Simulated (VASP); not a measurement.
# Ti3O4 (Cmmm) in VASP: single point with PBEsol

Aim: the single point of Ti3O4 with PBEsol.

All numbers are computed with VASP 6.6.1; they aren't measurements. Logs are shortened: lines on timing, memory, paths and dates and some standing lists are left out, and cuts for length are marked.

## Step 1: The cell of the first run

The structure is orthorhombic, space group Cmmm (No. 65). The conventional cell has a = 5.826 Å, b = 8.061 Å, c = 2.969 Å, α = 90.00°, β = 90.00°, γ = 90.00°. Ti (site symmetry mmm) has 6 O at 2.03 to 2.09 Å within 2.7 Å. Within 2.7 Å of Ti (site symmetry 2/m) lie 6 O at 2.02 to 2.08 Å. O (site symmetry 2mm) has 4 Ti at 2.02 to 2.03 Å and 12 O at 2.76 to 3.06 Å within 3.1 Å. O (site symmetry m2m) has 5 Ti at 2.08 to 2.09 Å and 12 O at 2.89 to 2.97 Å within 3.0 Å.

## Step 2: Single point, PBEsol

Contents of INCAR:

```
SYSTEM = Ti3O4
ALGO = Normal
EDIFF = 1E-6
ENCUT = 600
GGA = PS
GGA_COMPAT = .False.
ISIF = 2
ISMEAR = 0
LASPH = .True.
LCHARG = .False.
LREAL = .False.
LWAVE = .False.
NBANDS = 39
NELM = 120
PREC = Accurate
SIGMA = 0.15
```

Contents of KPOINTS:

```
k-points
0
Gamma
  8 8 14
  0 0 0
```

Contents of POSCAR:

```
Ti3O4
1.0
    2.9128162305     -4.0303540204      0.0000000000
    2.9128162305      4.0303540204      0.0000000000
    0.0000000000      0.0000000000      2.9690273776
Ti O
3 4
Direct
    0.0000000000      0.0000000000      0.5000000000
    0.5000000000      0.0000000000      0.0000000000
    0.0000000000      0.5000000000      0.0000000000
    0.7627833108      0.7627833108      0.0000000000
    0.2588765552      0.7411234448      0.5000000000
    0.2372166892      0.2372166892      0.0000000000
    0.7411234448      0.2588765552      0.5000000000
```

Potentials or basis: VASP PAW PBE potentials, release 64 (Ti_sv, O).

Run with:

```
cat potpaw_PBE.64/Ti_sv/POTCAR potpaw_PBE.64/O/POTCAR > POTCAR
mpirun -np 1 vasp_std > vasp.out
```

OUTCAR:

```text
SYSTEM = Ti3O4
   EDIFF = 1E-6
   ENCUT = 600
   GGA = PS
   ISIF = 2
   ISMEAR = 0
   LASPH = .True.
   LREAL = .False.
   NELM = 120
   PREC = Accurate

 ion  position               nearest neighbor table
   1  0.000  0.000  0.500-   4 2.03   6 2.03   4 2.03   6 2.03   5 2.09   7 2.09   2 2.90   3 2.90
                             2 2.90   3 2.90   3 2.90   3 2.90   2 2.90   2 2.90
   2  0.500  0.000  0.000-   4 2.02   6 2.02   5 2.08   7 2.08   5 2.08   7 2.08   1 2.90   1 2.90
                             1 2.90   1 2.90   3 2.91   3 2.91
   3  0.000  0.500  0.000-   4 2.02   6 2.02   5 2.08   7 2.08   5 2.08   7 2.08   1 2.90   1 2.90
                             1 2.90   1 2.90   2 2.91   2 2.91
   4  0.763  0.763  0.000-   2 2.02   3 2.02   1 2.03   1 2.03
   5  0.259  0.741  0.500-   2 2.08   3 2.08   2 2.08   3 2.08   1 2.09
   6  0.237  0.237  0.000-   2 2.02   3 2.02   1 2.03   1 2.03
   7  0.741  0.259  0.500-   2 2.08   3 2.08   2 2.08   3 2.08   1 2.09

  LATTYP: Found a base centered orthorhombic cell.
 ALAT       =     5.8256324610
 B/A-ratio  =     1.3836623053
 C/A-ratio  =     0.5096489347

  Lattice vectors:

 A1 = (   2.9128162305,  -4.0303540204,   0.0000000000)
 A2 = (   2.9128162305,   4.0303540204,   0.0000000000)
 A3 = (   0.0000000000,   0.0000000000,   2.9690273776)

Analysis of symmetry for initial positions (statically):
=====================================================================
 Subroutine PRICEL returns:
 Original cell was already a primitive cell.

 Routine SETGRP: Setting up the symmetry group for a
 base centered orthorhombic supercell.

 Subroutine GETGRP returns: Found  8 space group operations
 (whereof  8 operations were pure point group operations)
 out of a pool of  8 trial point group operations.

The static configuration has the point symmetry D_2h.

Analysis of symmetry for dynamics (positions and initial velocities):
=====================================================================
 Subroutine PRICEL returns:
 Original cell was already a primitive cell.

 Routine SETGRP: Setting up the symmetry group for a
 base centered orthorhombic supercell.

 Subroutine GETGRP returns: Found  8 space group operations
 (whereof  8 operations were pure point group operations)
 out of a pool of  8 trial point group operations.

The dynamic configuration has the point symmetry D_2h.

 Subroutine INISYM returns: Found  8 space group operations
 (whereof  8 operations are pure point group operations),
 and found     1 'primitive' translations

----------------------------------------------------------------------------------------

                                     Primitive cell

  volume of cell :      69.7109

  direct lattice vectors                    reciprocal lattice vectors
     2.912816230 -4.030354020  0.000000000     0.171655182 -0.124058581  0.000000000
     2.912816230  4.030354020  0.000000000     0.171655182  0.124058581  0.000000000
     0.000000000  0.000000000  2.969027378     0.000000000  0.000000000  0.336810636

  length of vectors
     4.972750941  4.972750941  2.969027378     0.211792429  0.211792429  0.336810636

  position of ions in fractional coordinates (direct lattice)
     0.000000000  0.000000000  0.500000000
     0.500000000  0.000000000  0.000000000
     0.000000000  0.500000000  0.000000000
     0.762783311  0.762783311  0.000000000
     0.258876555  0.741123445  0.500000000
     0.237216689  0.237216689  0.000000000
     0.741123445  0.258876555  0.500000000

  ion indices of the primitive-cell ions
   primitive index   ion index
                 1           1
                 2           2
                 3           3
                 4           4
                 5           5
                 6           6
                 7           7

----------------------------------------------------------------------------------------

 KPOINTS: k-points

Automatic generation of k-mesh.
 Grid dimensions read from file:
 generate k-points for:    8    8   14

 Generating k-lattice:

  Cartesian coordinates                     Fractional coordinates (reciprocal lattice)
     0.021456898 -0.015507323  0.000000000     0.125000000  0.000000000  0.000000000
     0.021456898  0.015507323  0.000000000     0.000000000  0.125000000  0.000000000
     0.000000000  0.000000000  0.024057903     0.000000000  0.000000000  0.071428571

  Length of vectors
     0.026474054  0.026474054  0.024057903

  Shift w.r.t. Gamma in fractional coordinates (k-lattice)
     0.000000000  0.000000000  0.000000000

 Subroutine IBZKPT returns following result:
 ===========================================

 Found    168 irreducible k-points:

 Following reciprocal coordinates:
            Coordinates               Weight
  0.000000  0.000000  0.000000      1.000000
  0.125000  0.000000  0.000000      4.000000
  0.250000  0.000000  0.000000      4.000000
  0.375000  0.000000  0.000000      4.000000
  0.500000  0.000000  0.000000      2.000000
  0.125000  0.125000  0.000000      2.000000
[... 16 lines left out ...]
  0.125000  0.000000  0.071429      8.000000
  0.250000  0.000000  0.071429      8.000000
 [... further k-points ...]
   k-points           NKPTS =    168   k-points in BZ     NKDIM =    168   number of bands    NBANDS=     39
   number of dos      NEDOS =    301   number of ions     NIONS =      7
   total plane-waves  NPLWV =  38400
   dimension x,y,z NGX =    40 NGY =   40 NGZ =   24
   dimension x,y,z NGXF=    80 NGYF=   80 NGZF=   48
   ions per type =               3   4
   NGX,Y,Z   is equivalent  to a cutoff of  13.37, 13.37, 13.44 a.u.
   NGXF,Y,Z  is equivalent  to a cutoff of  26.75, 26.75, 26.88 a.u.
 SYSTEM =  Ti3O4
   PREC   = accura    normal or accurate (medium, high low for compatibility)
   ISTART =      0    job   : 0-new  1-cont  2-samecut
   ICHARG =      2    charge: 1-file 2-atom 10-const
   ISPIN  =      1    spin polarized calculation?
   LNONCOLLINEAR =      F non collinear calculations
   LSORBIT =      F    spin-orbit coupling
   LASPH  =      T    aspherical Exc in radial PAW
   ENCUT  =  600.0 eV  44.10 Ry    6.64 a.u.   9.93  9.93  5.93*2*pi/ulx,y,z
   NELM   =    120;   NELMIN=  2; NELMDL= -5     # of ELM steps
   EDIFF  = 0.1E-05   stopping-criterion for ELM
   LREAL  =      F    real-space projection
   EDIFFG = 0.1E-04   stopping-criterion for IOM
   NSW    =      0    number of steps for IOM
   IBRION =     -1    ionic relax: 0-MD 1-quasi-New 2-CG
   NFREE  =      0    steps in history (QN), initial steepest desc. (CG)
   ISIF   =      2    stress and relaxation
   ISYM   =      2    0-nonsym 1-usesym 2-fastsym
   POTIM  = 0.5000    time-step for ionic-motion
   TEBEG  =    0.0;   TEEND  =   0.0 temperature during run
   PSTRESS=    0.0 pullay stress
   NELECT =      60.0000    total number of electrons
   NUPDOWN=      -1.0000    fix difference up-down
   EMIN   =  10.00;   EMAX   =-10.00  energy-range for DOS
   EFERMI =   0.00;   METHOD = LEGACY
   ISMEAR =     0;   SIGMA  =   0.15  broadening in eV -4-tet -1-fermi 0-gaus
   EFERMI_NEDOS =   21; number of points for ismear=-14 and -15
   IALGO  =     38    algorithm
   IMIX   =      4    mixing-type and parameters
     AMIX     =   0.40;   BMIX     =  1.00
     AMIX_MAG =   1.60;   BMIX_MAG =  1.00
  volume/ion in A,a.u.               =       9.96        67.20
  Fermi-wavevector in a.u.,A,eV,Ry     =   1.557250  2.942776 32.994515  2.425028
  Thomas-Fermi vector in A             =   2.660928
   LORBIT       =      0    0 simple, 1 ext, 2 COOP (PROOUT), +10 PAW based schemes
   GGA     = PS    functional components
   LHFCALC =     F    Hartree Fock is set to
   AEXX    =    0.0000 exact exchange contribution
   IVDW    =     0    specifies the selected vdW correction
   LEPSILON=     F    determine dielectric tensor
   LRPA    =     F    only Hartree local field effects (RPA)
 non-spin polarized calculation
 Gauss-broadening in eV      SIGMA  =   0.15
  energy-cutoff  :      600.00
  volume of cell :       69.71
 maximum number of plane-waves:      2360
   NGX = 19   NGY = 19   NGZ = 11

 number of electron      59.9999984 magnetization

 Free energy of the ion-electron system (eV)
  ---------------------------------------------------
  ext. energy  EPLUGINS =         0.00000000
  ---------------------------------------------------
  free energy    TOTEN  =       -65.94664577 eV

  energy without entropy =      -65.91454260  energy(sigma->0) =      -65.93059418

 E-fermi :   9.5109     XC(G=0): -12.3976

 val. band max:        9.5108660126   @ k =   0.1250   0.0000   0.4286
 cond. band min:       9.5194591171   @ k =   0.3750   0.0000   0.0000
 fundamental gap:      0.0085931046
 Fermi energy:         9.5109022183

 k-point     1 :       0.0000    0.0000    0.0000
  band No.  band energies     occupation
      1     -48.4060      2.00000
      2     -48.3351      2.00000
      3     -48.1364      2.00000
      4     -25.3157      2.00000
      5     -25.1413      2.00000
      6     -24.8329      2.00000
[... 31 lines left out ...]
     38      11.6434      0.00000
     39      11.6975      0.00000

 k-point     2 :       0.1250    0.0000    0.0000
  band No.  band energies     occupation
      1     -48.4028      2.00000
      2     -48.3370      2.00000
      3     -48.1377      2.00000
      4     -25.2936      2.00000
      5     -25.1304      2.00000
      6     -24.8279      2.00000
[... 31 lines left out ...]
     38      11.6001      0.00000
     39      11.6594      0.00000

 k-point     3 :       0.2500    0.0000    0.0000
  band No.  band energies     occupation
      1     -48.3940      2.00000
      2     -48.3428      2.00000
      3     -48.1410      2.00000
      4     -25.2379      2.00000
      5     -25.0949      2.00000
      6     -24.8127      2.00000
[... 832 lines left out ...]
 k-point    23 :       0.1250    0.0000    0.0714
  band No.  band energies     occupation
      1     -48.3999      2.00000
      2     -48.3352      2.00000
      3     -48.1366      2.00000
      4     -25.2822      2.00000
      5     -25.1200      2.00000
      6     -24.8246      2.00000
[... 31 lines left out ...]
     38      11.5379      0.00000
     39      11.6500      0.00000

 k-point    24 :       0.2500    0.0000    0.0714
  band No.  band energies     occupation
      1     -48.3913      2.00000
      2     -48.3410      2.00000
      3     -48.1397      2.00000
      4     -25.2277      2.00000
      5     -25.0872      2.00000
      6     -24.8111      2.00000
[... 31 lines left out ...]
     38      11.5859      0.00000
     39      11.7491      0.00000

 [... further k-points ...]

------------------------ aborting loop because EDIFF is reached ----------------------------------------

  FORCE on cell =-STRESS in cart. coord.  units (eV):
  Direction    XX          YY          ZZ          XY          YZ          ZX
  --------------------------------------------------------------------------------------
  -------------------------------------------------------------------------------------
  Total        0.0894797      0.2542861      0.4484231      0.0000000      0.0000000      0.0000000
  in kB        2.0565287      5.8443034     10.3061884      0.0000000      0.0000000      0.0000000
  external PRESSURE =       6.0690068 kB  Pullay stress =       0.0000000 kB

 VOLUME and BASIS-vectors are now :
 -----------------------------------------------------------------------------
  energy-cutoff  :      600.00
  volume of cell :       69.71
      direct lattice vectors                 reciprocal lattice vectors
     2.912816230 -4.030354020  0.000000000     0.171655182 -0.124058581  0.000000000
     2.912816230  4.030354020  0.000000000     0.171655182  0.124058581  0.000000000
     0.000000000  0.000000000  2.969027378     0.000000000  0.000000000  0.336810636

 POSITION                                       TOTAL-FORCE (eV/Angst)
 -----------------------------------------------------------------------------------
      0.00000      0.00000      1.48451        -0.000000     -0.000000      0.000000
      1.45641     -2.01518      0.00000        -0.000000      0.000000      0.000000
      1.45641      2.01518      0.00000        -0.000000      0.000000      0.000000
      4.44370      0.00000      0.00000        -0.023127      0.000000      0.000000
      2.91282      1.94363      1.48451        -0.000000      0.001809     -0.000000
      1.38194      0.00000      0.00000         0.023127      0.000000      0.000000
      2.91282     -1.94363      1.48451        -0.000000     -0.001809      0.000000
 -----------------------------------------------------------------------------------
    total drift:                               -0.000000     -0.000000      0.000000

  FREE ENERGIE OF THE ION-ELECTRON SYSTEM (eV)
  ---------------------------------------------------
  free  energy   TOTEN  =       -65.9466457715 eV

  energy  without entropy=      -65.9145425960  energy(sigma->0) =      -65.93059418
```

Wall time 11 min (1 thread of Oxide Virtual Turin-like, shared host); peak memory 0.47 GiB.

What came out:

- Free energy: -65.9466 eV
- Pressure: 0.6 GPa
- Largest force: 0.023 eV/Å
- Band gap on the k mesh: zero (bands 30 and 31 overlap by 1.10 eV)

Forces on the atoms (eV/Å):
```
Ti   0.000  0.000  0.000
Ti   0.000  0.000  0.000
Ti   0.000  0.000  0.000
O   -0.023  0.000  0.000
O    0.000  0.002  0.000
O    0.023  0.000  0.000
O    0.000 -0.002  0.000
```

Caveat: the PAW data sets were made with another functional, which shifts forces and pressure a little; semilocal functionals often make such compounds metallic where correlation or magnetic order opens a gap, which also shifts bond lengths.
